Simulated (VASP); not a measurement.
# Si20H8NF3 in VASP: single point with LDA

Aim: the single point of Si20H8NF3 with LDA.

All numbers are computed with VASP 6.6.1; they aren't measurements. Logs are shortened: lines on timing, memory, paths and dates and some standing lists are left out, and cuts for length are marked.

## (1) The cell of the first run

The cell holds a slab with vacuum, 32 atoms: a = 7.679 Å, b = 7.679 Å, c = 19.256 Å, α = 90.00°, β = 90.00°, γ = 90.00°.

## (2) Single point, LDA

INCAR reads:

```
PREC = Accurate
ENCUT = 520
EDIFF = 1E-6
ISMEAR = -1
SIGMA = 0.05
LREAL = Auto
LASPH = T
NELM = 120
ALGO = Normal
ISIF = 2
LWAVE = F
LCHARG = F
GGA = CA
NBANDS = 79
GGA_COMPAT = F
NELMDL = -8
```

KPOINTS reads:

```
regular mesh
0
Gamma
  1 1 1
```

POSCAR reads:

```
Si20H8NF3
1.0
    7.6791800000      0.0000000000      0.0000000000
    0.0000000000      7.6791800000      0.0000000000
    0.0000000000      0.0000000000     19.2555000000
H Si N F
8 20 1 3
Direct
    0.4093926695      0.0000000000      0.0519332139
    0.0906086327      0.0000000000      0.0519332139
    0.9093939718      0.0000000000      0.0519332139
    0.5906099349      0.0000000000      0.0519332139
    0.4093926695      0.5000013022      0.0519332139
    0.0906086327      0.5000013022      0.0519332139
    0.9093939718      0.5000013022      0.0519332139
    0.5906099349      0.5000013022      0.0519332139
    0.2500006511      0.0000000000      0.0968814105
    0.7500019533      0.0000000000      0.0968814105
    0.2500006511      0.5000013022      0.0968814105
    0.7500019533      0.5000013022      0.0968814105
    0.2498313622      0.2529697181      0.1618498611
    0.7498456866      0.2528004292      0.1622133936
    0.2499355400      0.7451576861      0.1532653008
    0.7499628867      0.7452488417      0.1544078315
    0.0002864889      0.2597412745      0.2185245774
    0.4996887689      0.2597152300      0.2184830308
    0.0018621780      0.7470198641      0.2225442081
    0.4981130798      0.7471891530      0.2225701748
   -0.0047140450      0.0005078667      0.2844434058
    0.5038949471      0.0007552890      0.2846511386
    0.0007813334      0.5000403689      0.3010412609
    0.4993241466      0.5000273467      0.3011659007
    0.2505996734      0.0775994312      0.3380852224
    0.7508614201      0.0793834758      0.3439121290
    0.2501178511      0.3432527952      0.2833112617
    0.7499368422      0.3381611057      0.2839708135
    0.2628535859      0.0965988556      0.4456544883
    0.0400042713      0.1004013449      0.4744930020
    0.3661588868     -0.0901268104      0.4807561476
    0.3745321766      0.2877781221      0.4779933006
```

Potentials or basis: VASP PAW LDA potentials, release 64 (H, Si, N, F).

Started as:

```console
> cat potpaw_LDA.64/H/POTCAR potpaw_LDA.64/Si/POTCAR potpaw_LDA.64/N/POTCAR potpaw_LDA.64/F/POTCAR > POTCAR
> mpirun -np 1 vasp_gam > vasp.out
```

OUTCAR:

```text
PREC = Accurate
   ENCUT = 520
   EDIFF = 1E-6
   ISMEAR = -1
   LREAL = Auto
   LASPH = T
   NELM = 120
   ISIF = 2
   GGA = CA
   NELMDL = -8

 ion  position               nearest neighbor table
   1  0.409  0.000  0.052-   9 1.50
   2  0.091  0.000  0.052-   9 1.50
   3  0.909  0.000  0.052-  10 1.50
   4  0.591  0.000  0.052-  10 1.50
   5  0.409  0.500  0.052-  11 1.50
   6  0.091  0.500  0.052-  11 1.50
   7  0.909  0.500  0.052-  12 1.50
   8  0.591  0.500  0.052-  12 1.50
   9  0.250  0.000  0.097-   1 1.50   2 1.50  15 2.24  13 2.31
  10  0.750  0.000  0.097-   4 1.50   3 1.50  16 2.25  14 2.31
  11  0.250  0.500  0.097-   5 1.50   6 1.50  15 2.17  13 2.27
  12  0.750  0.500  0.097-   8 1.50   7 1.50  16 2.18  14 2.28
  13  0.250  0.253  0.162-  17 2.21  18 2.21  11 2.27   9 2.31  27 2.44
  14  0.750  0.253  0.162-  18 2.21  17 2.21  12 2.28  10 2.31  28 2.43
  15  0.250  0.745  0.153-  11 2.17   9 2.24  19 2.33  20 2.33
  16  0.750  0.745  0.154-  12 2.18  10 2.25  20 2.34  19 2.34
  17  0.000  0.260  0.219-  13 2.21  14 2.21  21 2.36  28 2.38  27 2.38  23 2.44
  18  0.500  0.260  0.218-  14 2.21  13 2.21  22 2.36  27 2.38  28 2.38  24 2.44
  19  0.002  0.747  0.223-  21 2.28  15 2.33  16 2.34  23 2.43
  20  0.498  0.747  0.223-  22 2.29  15 2.33  16 2.34  24 2.43
  21  0.995  0.001  0.284-  26 2.28  19 2.28  25 2.29  17 2.36
  22  0.504  0.001  0.285-  25 2.28  20 2.29  26 2.29  18 2.36
  23  0.001  0.500  0.301-  27 2.29  28 2.32  19 2.43  17 2.44
  24  0.499  0.500  0.301-  27 2.29  28 2.31  20 2.43  18 2.44
  25  0.251  0.078  0.338-  29 2.08  22 2.28  21 2.29  27 2.30
  26  0.751  0.079  0.344-  21 2.28  22 2.29  28 2.30
  27  0.250  0.343  0.283-  24 2.29  23 2.29  25 2.30  18 2.38  17 2.38  13 2.44
  28  0.750  0.338  0.284-  26 2.30  24 2.31  23 2.32  18 2.38  17 2.38  14 2.43
  29  0.263  0.097  0.446-  31 1.77  30 1.80  32 1.81  25 2.08
  30  0.040  0.100  0.474-  29 1.80
  31  0.366  0.910  0.481-  29 1.77
  32  0.375  0.288  0.478-  29 1.81

  LATTYP: Found a simple tetragonal cell.
 ALAT       =     7.6791800000
 C/A-ratio  =     2.5074942898

  Lattice vectors:

 A1 = (   7.6791800000,   0.0000000000,   0.0000000000)
 A2 = (   0.0000000000,   7.6791800000,   0.0000000000)
 A3 = (   0.0000000000,   0.0000000000,  19.2555000000)

Analysis of symmetry for initial positions (statically):
=====================================================================
 Subroutine PRICEL returns:
 Original cell was already a primitive cell.

 Routine SETGRP: Setting up the symmetry group for a
 simple tetragonal supercell.

 Subroutine GETGRP returns: Found  1 space group operations
 (whereof  1 operations were pure point group operations)
 out of a pool of 16 trial point group operations.

The static configuration has the point symmetry C_1 .

Analysis of symmetry for dynamics (positions and initial velocities):
=====================================================================
 Subroutine PRICEL returns:
 Original cell was already a primitive cell.

 Routine SETGRP: Setting up the symmetry group for a
 simple tetragonal supercell.

 Subroutine GETGRP returns: Found  1 space group operations
 (whereof  1 operations were pure point group operations)
 out of a pool of 16 trial point group operations.

The dynamic configuration has the point symmetry C_1 .

 Subroutine INISYM returns: Found  1 space group operations
 (whereof  1 operations are pure point group operations),
 and found     1 'primitive' translations

----------------------------------------------------------------------------------------

                                     Primitive cell

  volume of cell :    1135.4931

  direct lattice vectors                    reciprocal lattice vectors
     7.679180000  0.000000000  0.000000000     0.130222237  0.000000000  0.000000000
     0.000000000  7.679180000  0.000000000     0.000000000  0.130222237  0.000000000
     0.000000000  0.000000000 19.255500000     0.000000000  0.000000000  0.051933214

  length of vectors
     7.679180000  7.679180000 19.255500000     0.130222237  0.130222237  0.051933214

  position of ions in fractional coordinates (direct lattice)
     0.409392670  0.000000000  0.051933214
     0.090608633  0.000000000  0.051933214
     0.909393972  0.000000000  0.051933214
     0.590609935  0.000000000  0.051933214
     0.409392670  0.500001302  0.051933214
     0.090608633  0.500001302  0.051933214
[... 24 lines left out ...]
     0.366158887  0.909873190  0.480756148
     0.374532177  0.287778122  0.477993301

  ion indices of the primitive-cell ions
   primitive index   ion index
                 1           1
                 2           2
                 3           3
                 4           4
                 5           5
                 6           6
[... 24 lines left out ...]
                31          31
                32          32

----------------------------------------------------------------------------------------

 KPOINTS: regular mesh

Automatic generation of k-mesh.
 Grid dimensions read from file:
 generate k-points for:    1    1    1

 Generating k-lattice:

  Cartesian coordinates                     Fractional coordinates (reciprocal lattice)
     0.130222237  0.000000000  0.000000000     1.000000000  0.000000000  0.000000000
     0.000000000  0.130222237  0.000000000     0.000000000  1.000000000  0.000000000
     0.000000000  0.000000000  0.051933214     0.000000000  0.000000000  1.000000000

  Length of vectors
     0.130222237  0.130222237  0.051933214

  Shift w.r.t. Gamma in fractional coordinates (k-lattice)
     0.000000000  0.000000000  0.000000000

 Subroutine IBZKPT returns following result:
 ===========================================

 Found      1 irreducible k-points:

 Following reciprocal coordinates:
            Coordinates               Weight
  0.000000  0.000000  0.000000      1.000000
   k-points           NKPTS =      1   k-points in BZ     NKDIM =      1   number of bands    NBANDS=     79
   number of dos      NEDOS =    301   number of ions     NIONS =     32
   total plane-waves  NPLWV = 518400
   dimension x,y,z NGX =    60 NGY =   60 NGZ =  144
   dimension x,y,z NGXF=   120 NGYF=  120 NGZF=  288
   ions per type =               8  20   1   3
   NGX,Y,Z   is equivalent  to a cutoff of  12.99, 12.99, 12.43 a.u.
   NGXF,Y,Z  is equivalent  to a cutoff of  25.98, 25.98, 24.87 a.u.
 SYSTEM =  unknown system
   PREC   = accura    normal or accurate (medium, high low for compatibility)
   ISTART =      0    job   : 0-new  1-cont  2-samecut
   ICHARG =      2    charge: 1-file 2-atom 10-const
   ISPIN  =      1    spin polarized calculation?
   LNONCOLLINEAR =      F non collinear calculations
   LSORBIT =      F    spin-orbit coupling
   LASPH  =      T    aspherical Exc in radial PAW
   ENCUT  =  520.0 eV  38.22 Ry    6.18 a.u.  14.28 14.28 35.80*2*pi/ulx,y,z
   NELM   =    120;   NELMIN=  2; NELMDL= -8     # of ELM steps
   EDIFF  = 0.1E-05   stopping-criterion for ELM
   LREAL  =      T    real-space projection
   EDIFFG = 0.1E-04   stopping-criterion for IOM
   NSW    =      0    number of steps for IOM
   IBRION =     -1    ionic relax: 0-MD 1-quasi-New 2-CG
   NFREE  =      0    steps in history (QN), initial steepest desc. (CG)
   ISIF   =      2    stress and relaxation
   ISYM   =      2    0-nonsym 1-usesym 2-fastsym
   POTIM  = 0.5000    time-step for ionic-motion
   TEBEG  =    0.0;   TEEND  =   0.0 temperature during run
   PSTRESS=    0.0 pullay stress
   NELECT =     114.0000    total number of electrons
   NUPDOWN=      -1.0000    fix difference up-down
   EMIN   =  10.00;   EMAX   =-10.00  energy-range for DOS
   EFERMI =   0.00;   METHOD = LEGACY
   ISMEAR =    -1;   SIGMA  =   0.05  broadening in eV -4-tet -1-fermi 0-gaus
   EFERMI_NEDOS =   21; number of points for ismear=-14 and -15
   IALGO  =     38    algorithm
   IMIX   =      4    mixing-type and parameters
     AMIX     =   0.40;   BMIX     =  1.00
     AMIX_MAG =   1.60;   BMIX_MAG =  1.00
  volume/ion in A,a.u.               =      35.48       239.46
  Fermi-wavevector in a.u.,A,eV,Ry     =   0.760878  1.437851  7.876891  0.578935
  Thomas-Fermi vector in A             =   1.859993
   LORBIT       =      0    0 simple, 1 ext, 2 COOP (PROOUT), +10 PAW based schemes
   GGA     = CA    functional components
   LHFCALC =     F    Hartree Fock is set to
   AEXX    =    0.0000 exact exchange contribution
   IVDW    =     0    specifies the selected vdW correction
   LEPSILON=     F    determine dielectric tensor
   LRPA    =     F    only Hartree local field effects (RPA)
 non-spin polarized calculation
  energy-cutoff  :      520.00
  volume of cell :     1135.49
 maximum number of plane-waves:     15256
 NGX is ok and might be reduce to    60
   NGX = 29   NGY = 29   NGZ = 71

 number of electron     114.0000033 magnetization

 Free energy of the ion-electron system (eV)
  ---------------------------------------------------
  ext. energy  EPLUGINS =         0.00000000
  ---------------------------------------------------
  free energy    TOTEN  =      -147.87859657 eV

  energy without entropy =     -147.87392027  energy(sigma->0) =     -147.87625842

 E-fermi :  -1.8706     XC(G=0):  -4.6332

 val. band max:       -2.2003235471   @ k =   0.0000   0.0000   0.0000
 cond. band min:      -1.5836592579   @ k =   0.0000   0.0000   0.0000
 fundamental gap:      0.6166642893
 Fermi energy:        -1.8705586804

 k-point     1 :       0.0000    0.0000    0.0000
  band No.  band energies     occupation
      1     -23.3977      2.00000
      2     -22.9500      2.00000
      3     -22.7042      2.00000
      4     -15.6756      2.00000
      5     -14.7759      2.00000
      6     -12.6642      2.00000
[... 61 lines left out ...]
     68       0.2390      0.00000
     69       0.3242      0.00000
 [bands above 69 left out]

------------------------ aborting loop because EDIFF is reached ----------------------------------------

  FORCE on cell =-STRESS in cart. coord.  units (eV):
  Direction    XX          YY          ZZ          XY          YZ          ZX
  --------------------------------------------------------------------------------------
  -------------------------------------------------------------------------------------
  Total       47.4120030     14.0450418      1.3252643      0.0031470      3.8801781     -1.4410950
  in kB       66.8981934     19.8175118      1.8699439      0.0044404      5.4749196     -2.0333807
  external PRESSURE =      29.5285497 kB  Pullay stress =       0.0000000 kB

 VOLUME and BASIS-vectors are now :
 -----------------------------------------------------------------------------
  energy-cutoff  :      520.00
  volume of cell :     1135.49
      direct lattice vectors                 reciprocal lattice vectors
     7.679180000  0.000000000  0.000000000     0.130222237  0.000000000  0.000000000
     0.000000000  7.679180000  0.000000000     0.000000000  0.130222237  0.000000000
     0.000000000  0.000000000 19.255500000     0.000000000  0.000000000  0.051933214

 POSITION                                       TOTAL-FORCE (eV/Angst)
 -----------------------------------------------------------------------------------
      3.14380      0.00000      1.00000        -0.579251      0.170029     -0.005559
      0.69580      0.00000      1.00000         0.574581      0.167016     -0.008498
      6.98340      0.00000      1.00000        -0.576077      0.165043     -0.010009
      4.53540      0.00000      1.00000         0.580119      0.166095     -0.003323
      3.14380      3.83960      1.00000        -0.688650     -0.147900      0.017599
      0.69580      3.83960      1.00000         0.688310     -0.149327      0.029857
[... 24 lines left out ...]
      2.81180      6.98708      9.25720        -0.975506      1.865318     -1.629859
      2.87610      2.20990      9.20400        -0.887488     -1.747778     -1.500358
 -----------------------------------------------------------------------------------
    total drift:                               -0.002144     -0.002573     -0.012056

  FREE ENERGIE OF THE ION-ELECTRON SYSTEM (eV)
  ---------------------------------------------------
  free  energy   TOTEN  =      -147.8785965679 eV

  energy  without entropy=     -147.8739202723  energy(sigma->0) =     -147.87625842
```

Run time: 4 min. Hardware: 1 thread of Intel Xeon 8481C, shared host; peak memory 0.78 GiB.

What came out:

| Property | Result |
| --- | --- |
| Free energy | -147.8786 eV |
| Largest force | 2.662 eV/Å |
| Band gap on the k mesh | 0.62 eV |

Forces in eV/Å, atoms in the order of the input:
```
H   -0.579  0.170 -0.006
H    0.575  0.167 -0.008
H   -0.576  0.165 -0.010
H    0.580  0.166 -0.003
H   -0.689 -0.148  0.018
H    0.688 -0.149  0.030
H   -0.710 -0.110 -0.013
H    0.698 -0.111 -0.004
Si  -0.004  0.130 -0.763
Si   0.009  0.062 -0.622
Si   0.019 -0.562 -1.590
Si   0.021 -0.544 -1.399
Si   0.010 -0.470 -0.799
Si   0.014 -0.205 -1.030
Si   0.001  0.864  1.774
Si  -0.008  0.761  1.663
Si  -0.075 -0.704 -0.016
Si   0.092 -0.714 -0.004
Si  -0.119 -0.800  0.462
Si   0.135 -0.800  0.476
Si   0.049 -0.145  0.189
Si   0.147 -0.152  0.157
Si  -0.202  0.397 -0.535
Si   0.172  0.394 -0.491
Si   0.027 -0.030  1.166
Si   0.070 -0.024 -0.039
Si   0.015  1.192  1.652
Si  -0.009  1.270  1.803
N   -0.173 -0.091  2.629
F    1.685 -0.098 -1.558
F   -0.976  1.865 -1.630
F   -0.887 -1.748 -1.500
```

Levels at points of the mesh, in eV from the valence-band top:
| k point | band 55 | band 56 | band 57 | band 58 | band 59 | band 60 |
| --- | --- | --- | --- | --- | --- | --- |
| (0.00, 0.00, 0.00) | -0.02 | -0.02 | 0.00 | 0.62 | 1.05 | 1.46 |

Caveat: the k points lie up to 0.82 Å⁻¹ apart, too coarse for converged energies, forces and pressures; there is no dipole correction, which matters where the two faces differ.
